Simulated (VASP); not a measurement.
# TaF (P4_2/mmc) in VASP: single point with PBE

Aim: the single point of TaF with PBE.

All numbers are computed with VASP 6.6.1; they aren't measurements. Logs are shortened: lines on timing, memory, paths and dates and some standing lists are left out, and cuts for length are marked.

## 1. The cell of the first run

Symmetry: P4_2/mmc, No. 131, tetragonal system. The conventional cell has a = 2.734 Å, b = 2.734 Å, c = 7.422 Å, α = 90.00°, β = 90.00°, γ = 90.00°. Ta (site symmetry mmm) has 4 F at 2.30 Å and 4 Ta at 2.73 Å within 3.0 Å. F (site symmetry -4m2) has 4 Ta at 2.30 Å and 4 F at 2.73 Å within 3.0 Å.

The cell was generated, and may not be a known phase.

## 2. Single point, PBE

INCAR

```
PREC = Accurate ; ENCUT = 600
EDIFF = 1E-6 ; ISMEAR = 0
SIGMA = 0.2 ; LREAL = False
LASPH = True ; NELM = 120
ALGO = Normal ; ISIF = 2
LWAVE = False ; LCHARG = True
GGA = PE ; LELF = True
LVHAR = True ; NBANDS = 26
GGA_COMPAT = False
```

KPOINTS

```
Automatic mesh
0
Gamma
  6 6 4
```

POSCAR

```
TaF
1.0
    2.7336257684      0.0000000000      0.0000000000
    0.0000000000      2.7336257684      0.0000000000
    0.0000000000      0.0000000000      7.4217896054
Ta F
2 2
Direct
    0.5000000000      0.0000000000      0.5000000000
    0.0000000000      0.5000000000      0.0000000000
    0.5000000000      0.5000000000      0.7500000000
    0.5000000000      0.5000000000      0.2500000000
```

Potentials or basis: VASP PAW PBE potentials, release 64 (Ta_pv, F).

Command:

```bash
> cat potpaw_PBE.64/Ta_pv/POTCAR potpaw_PBE.64/F/POTCAR > POTCAR
> mpirun -np 1 vasp_std > vasp.out
```

OUTCAR:

```text
PREC = Accurate
   ENCUT = 600
   EDIFF = 1E-6
   ISMEAR = 0
   LREAL = False
   LASPH = True
   NELM = 120
   ISIF = 2
   GGA = PE

 ion  position               nearest neighbor table
   1  0.500  0.000  0.500-   3 2.30   4 2.30   3 2.30   4 2.30
   2  0.000  0.500  0.000-   3 2.30   4 2.30   3 2.30   4 2.30
   3  0.500  0.500  0.750-   1 2.30   2 2.30   1 2.30   2 2.30
   4  0.500  0.500  0.250-   1 2.30   2 2.30   1 2.30   2 2.30

  LATTYP: Found a simple tetragonal cell.
 ALAT       =     2.7336257684
 C/A-ratio  =     2.7149984066

  Lattice vectors:

 A1 = (   2.7336257684,   0.0000000000,   0.0000000000)
 A2 = (   0.0000000000,   2.7336257684,   0.0000000000)
 A3 = (   0.0000000000,   0.0000000000,   7.4217896054)

Analysis of symmetry for initial positions (statically):
=====================================================================
 Subroutine PRICEL returns:
 Original cell was already a primitive cell.

 Routine SETGRP: Setting up the symmetry group for a
 simple tetragonal supercell.

 Subroutine GETGRP returns: Found 16 space group operations
 (whereof  8 operations were pure point group operations)
 out of a pool of 16 trial point group operations.

The static configuration has the point symmetry D_2h.
 The point group associated with its full space group is D_4h.

Analysis of symmetry for dynamics (positions and initial velocities):
=====================================================================
 Subroutine PRICEL returns:
 Original cell was already a primitive cell.

 Routine SETGRP: Setting up the symmetry group for a
 simple tetragonal supercell.

 Subroutine GETGRP returns: Found 16 space group operations
 (whereof  8 operations were pure point group operations)
 out of a pool of 16 trial point group operations.

The dynamic configuration has the point symmetry D_2h.
 The point group associated with its full space group is D_4h.

 Subroutine INISYM returns: Found 16 space group operations
 (whereof  8 operations are pure point group operations),
 and found     1 'primitive' translations

----------------------------------------------------------------------------------------

                                     Primitive cell

  volume of cell :      55.4609

  direct lattice vectors                    reciprocal lattice vectors
     2.733625768  0.000000000  0.000000000     0.365814521  0.000000000  0.000000000
     0.000000000  2.733625768  0.000000000     0.000000000  0.365814521  0.000000000
     0.000000000  0.000000000  7.421789605     0.000000000  0.000000000  0.134738392

  length of vectors
     2.733625768  2.733625768  7.421789605     0.365814521  0.365814521  0.134738392

  position of ions in fractional coordinates (direct lattice)
     0.500000000  0.000000000  0.500000000
     0.000000000  0.500000000  0.000000000
     0.500000000  0.500000000  0.750000000
     0.500000000  0.500000000  0.250000000

  ion indices of the primitive-cell ions
   primitive index   ion index
                 1           1
                 2           2
                 3           3
                 4           4

----------------------------------------------------------------------------------------

 KPOINTS: Automatic mesh

Automatic generation of k-mesh.
 Grid dimensions read from file:
 generate k-points for:    6    6    4

 Generating k-lattice:

  Cartesian coordinates                     Fractional coordinates (reciprocal lattice)
     0.060969087  0.000000000  0.000000000     0.166666667  0.000000000  0.000000000
     0.000000000  0.060969087  0.000000000     0.000000000  0.166666667  0.000000000
     0.000000000  0.000000000  0.033684598     0.000000000  0.000000000  0.250000000

  Length of vectors
     0.060969087  0.060969087  0.033684598

  Shift w.r.t. Gamma in fractional coordinates (k-lattice)
     0.000000000  0.000000000  0.000000000

 Subroutine IBZKPT returns following result:
 ===========================================

 Found     30 irreducible k-points:

 Following reciprocal coordinates:
            Coordinates               Weight
  0.000000  0.000000  0.000000      1.000000
  0.166667  0.000000  0.000000      4.000000
  0.333333  0.000000  0.000000      4.000000
  0.500000  0.000000  0.000000      2.000000
  0.166667  0.166667  0.000000      4.000000
  0.333333  0.166667  0.000000      8.000000
[... 16 lines left out ...]
  0.333333  0.000000  0.500000      4.000000
  0.500000  0.000000  0.500000      2.000000
 [... further k-points ...]
   k-points           NKPTS =     30   k-points in BZ     NKDIM =     30   number of bands    NBANDS=     26
   number of dos      NEDOS =    301   number of ions     NIONS =      4
   total plane-waves  NPLWV =  34560
   dimension x,y,z NGX =    24 NGY =   24 NGZ =   60
   dimension x,y,z NGXF=    48 NGYF=   48 NGZF=  120
   ions per type =               2   2
   NGX,Y,Z   is equivalent  to a cutoff of  14.60, 14.60, 13.44 a.u.
   NGXF,Y,Z  is equivalent  to a cutoff of  29.19, 29.19, 26.88 a.u.
 SYSTEM =  unknown system
   PREC   = accura    normal or accurate (medium, high low for compatibility)
   ISTART =      0    job   : 0-new  1-cont  2-samecut
   ICHARG =      2    charge: 1-file 2-atom 10-const
   ISPIN  =      1    spin polarized calculation?
   LNONCOLLINEAR =      F non collinear calculations
   LSORBIT =      F    spin-orbit coupling
   LASPH  =      T    aspherical Exc in radial PAW
   ENCUT  =  600.0 eV  44.10 Ry    6.64 a.u.   5.46  5.46 14.82*2*pi/ulx,y,z
   NELM   =    120;   NELMIN=  2; NELMDL= -5     # of ELM steps
   EDIFF  = 0.1E-05   stopping-criterion for ELM
   LREAL  =      F    real-space projection
   EDIFFG = 0.1E-04   stopping-criterion for IOM
   NSW    =      0    number of steps for IOM
   IBRION =     -1    ionic relax: 0-MD 1-quasi-New 2-CG
   NFREE  =      0    steps in history (QN), initial steepest desc. (CG)
   ISIF   =      2    stress and relaxation
   ISYM   =      2    0-nonsym 1-usesym 2-fastsym
   POTIM  = 0.5000    time-step for ionic-motion
   TEBEG  =    0.0;   TEEND  =   0.0 temperature during run
   PSTRESS=    0.0 pullay stress
   NELECT =      36.0000    total number of electrons
   NUPDOWN=      -1.0000    fix difference up-down
   EMIN   =  10.00;   EMAX   =-10.00  energy-range for DOS
   EFERMI =   0.00;   METHOD = LEGACY
   ISMEAR =     0;   SIGMA  =   0.20  broadening in eV -4-tet -1-fermi 0-gaus
   EFERMI_NEDOS =   21; number of points for ismear=-14 and -15
   IALGO  =     38    algorithm
   IMIX   =      4    mixing-type and parameters
     AMIX     =   0.40;   BMIX     =  1.00
     AMIX_MAG =   1.60;   BMIX_MAG =  1.00
  volume/ion in A,a.u.               =      13.87        93.57
  Fermi-wavevector in a.u.,A,eV,Ry     =   1.417468  2.678627 27.337056  2.009217
  Thomas-Fermi vector in A             =   2.538695
   LORBIT       =      0    0 simple, 1 ext, 2 COOP (PROOUT), +10 PAW based schemes
   GGA     = PE    functional components
   LHFCALC =     F    Hartree Fock is set to
   AEXX    =    0.0000 exact exchange contribution
   IVDW    =     0    specifies the selected vdW correction
   LEPSILON=     F    determine dielectric tensor
   LRPA    =     F    only Hartree local field effects (RPA)
 non-spin polarized calculation
 Gauss-broadening in eV      SIGMA  =   0.20
  energy-cutoff  :      600.00
  volume of cell :       55.46
 maximum number of plane-waves:      1878
 NGX is ok and might be reduce to    24

 number of electron      35.9999992 magnetization

 Free energy of the ion-electron system (eV)
  ---------------------------------------------------
  ext. energy  EPLUGINS =         0.00000000
  ---------------------------------------------------
  free energy    TOTEN  =       -30.67781999 eV

  energy without entropy =      -30.64016219  energy(sigma->0) =      -30.65899109

 E-fermi :   5.9061     XC(G=0): -11.6982

 val. band max:        5.8255714318   @ k =   0.3333   0.3333   0.0000
 cond. band min:       5.9334101963   @ k =   0.3333   0.0000   0.5000
 fundamental gap:      0.1078387646
 Fermi energy:         5.9061091450

 k-point     1 :       0.0000    0.0000    0.0000
  band No.  band energies     occupation
      1     -29.8696      2.00000
      2     -29.7074      2.00000
      3     -28.6714      2.00000
      4     -28.6714      2.00000
      5     -28.3422      2.00000
      6     -28.3422      2.00000
[... 18 lines left out ...]
     25       9.6626      0.00000
     26      11.2634      0.00000

 k-point     2 :       0.1667    0.0000    0.0000
  band No.  band energies     occupation
      1     -29.8154      2.00000
      2     -29.6732      2.00000
      3     -29.0053      2.00000
      4     -28.6502      2.00000
      5     -28.6455      2.00000
      6     -28.3149      2.00000
[... 18 lines left out ...]
     25      10.1090      0.00000
     26      10.1794      0.00000

 k-point     3 :       0.3333    0.0000    0.0000
  band No.  band energies     occupation
      1     -29.7057      2.00000
      2     -29.6269      2.00000
      3     -29.6030      2.00000
      4     -29.2299      2.00000
      5     -28.5932      2.00000
      6     -28.2599      2.00000
[... 18 lines left out ...]
     25       9.6988      0.00000
     26       9.7627      0.00000

 k-point     4 :       0.5000    0.0000    0.0000
  band No.  band energies     occupation
      1     -29.9180      2.00000
      2     -29.6507      2.00000
      3     -29.5664      2.00000
      4     -29.5039      2.00000
      5     -28.5668      2.00000
      6     -28.2322      2.00000
[... 18 lines left out ...]
     25       9.7946      0.00000
     26      10.2540      0.00000
[... 496 lines left out ...]
      1     -29.7564      2.00000
      2     -29.7353      2.00000
      3     -29.0040      2.00000
      4     -28.6502      2.00000
      5     -28.6454      2.00000
      6     -28.3149      2.00000
[... 18 lines left out ...]
     25      10.1363      0.00000
     26      10.2272      0.00000

 k-point    23 :       0.3333    0.0000    0.5000
  band No.  band energies     occupation
      1     -29.7096      2.00000
      2     -29.6238      2.00000
      3     -29.6022      2.00000
      4     -29.2297      2.00000
      5     -28.5931      2.00000
      6     -28.2599      2.00000
[... 18 lines left out ...]
     25       9.3678      0.00000
     26       9.7622      0.00000

 k-point    24 :       0.5000    0.0000    0.5000
  band No.  band energies     occupation
      1     -29.9262      2.00000
      2     -29.6413      2.00000
      3     -29.5681      2.00000
      4     -29.5021      2.00000
      5     -28.5668      2.00000
      6     -28.2322      2.00000
[... 18 lines left out ...]
     25       9.7147      0.00000
     26       9.8722      0.00000

 [... further k-points ...]
[... 5 lines left out ...]
  --------------------------------------------------------------------------------------
  -------------------------------------------------------------------------------------
  Total       -0.0252939     -0.0252939      0.0354415      0.0000000      0.0000000      0.0000000
  in kB       -0.7306997     -0.7306997      1.0238488      0.0000000      0.0000000      0.0000000
  external PRESSURE =      -0.1458502 kB  Pullay stress =       0.0000000 kB

 VOLUME and BASIS-vectors are now :
 -----------------------------------------------------------------------------
  energy-cutoff  :      600.00
  volume of cell :       55.46
      direct lattice vectors                 reciprocal lattice vectors
     2.733625768  0.000000000  0.000000000     0.365814521  0.000000000  0.000000000
     0.000000000  2.733625768  0.000000000     0.000000000  0.365814521  0.000000000
     0.000000000  0.000000000  7.421789605     0.000000000  0.000000000  0.134738392

 POSITION                                       TOTAL-FORCE (eV/Angst)
 -----------------------------------------------------------------------------------
      1.36681      0.00000      3.71089         0.000000      0.000000      0.000000
      0.00000      1.36681      0.00000         0.000000      0.000000      0.000000
      1.36681      1.36681      5.56634         0.000000      0.000000     -0.000000
      1.36681      1.36681      1.85545         0.000000      0.000000      0.000000
 -----------------------------------------------------------------------------------
    total drift:                                0.000000     -0.000000     -0.000000

  FREE ENERGIE OF THE ION-ELECTRON SYSTEM (eV)
  ---------------------------------------------------
  free  energy   TOTEN  =       -30.6778199858 eV

  energy  without entropy=      -30.6401621875  energy(sigma->0) =      -30.65899109
```

Wall time 32 s (1 thread of Intel Xeon 8481C, shared host); peak memory 0.2 GiB.

Results:

- Free energy: -30.6778 eV
- Pressure: 0.0 GPa
- Band gap on the k mesh: zero (bands 18 and 19 overlap by 1.87 eV)

Caveat: the k points lie up to 0.38 Å⁻¹ apart, too coarse for converged energies and pressures of a metal; spin-orbit coupling is left out, which moves the levels of the heavy elements.

The gap in the log of VASP goes by the Fermi energy; the results here count the filled bands.